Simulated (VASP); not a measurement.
Input of a VASP 6.6.1 run:

The input INCAR:

```
PREC = Accurate ; ENCUT = 500
EDIFF = 1E-6 ; ISMEAR = 0
SIGMA = 0.1 ; LREAL = False
LASPH = True ; NELM = 120
ALGO = Normal ; ISIF = 2
LWAVE = False ; LCHARG = True
GGA = CA ; LELF = True
LVHAR = True ; NBANDS = 30
GGA_COMPAT = False
```

Contents of KPOINTS:

```
regular mesh
0
Gamma
  10 10 10
```

POSCAR

```
InPt3
1.0
    3.9642701657      0.0000000000      0.0000000000
    0.0000000000      3.9642701657      0.0000000000
    0.0000000000      0.0000000000      3.9642701657
In Pt
1 3
Direct
    0.0000000000      0.0000000000      0.0000000000
    0.5000000000      0.5000000000      0.0000000000
    0.0000000000      0.5000000000      0.5000000000
    0.5000000000      0.0000000000      0.5000000000
```

Potentials or basis: VASP PAW LDA potentials, release 64 (In_d, Pt).

Command:

```bash
$ cat potpaw_LDA.64/In_d/POTCAR potpaw_LDA.64/Pt/POTCAR > POTCAR
$ mpirun -np 1 vasp_std > vasp.out
```

Problem. Estimate the pressure.

Solution. 0.8 GPa.

Problem. Estimate the band gap on the k mesh.

Solution. Zero (an odd number of electrons rules out a gap without spin polarisation).

Caveat: spin-orbit coupling is left out, which moves the levels of the heavy elements.

Timing: the LDA single point behind this (4 atoms in its input) took 62 s (wall time) on one MPI rank of Intel Xeon (Emerald Rapids). The host was shared with other jobs, which can slow a run.
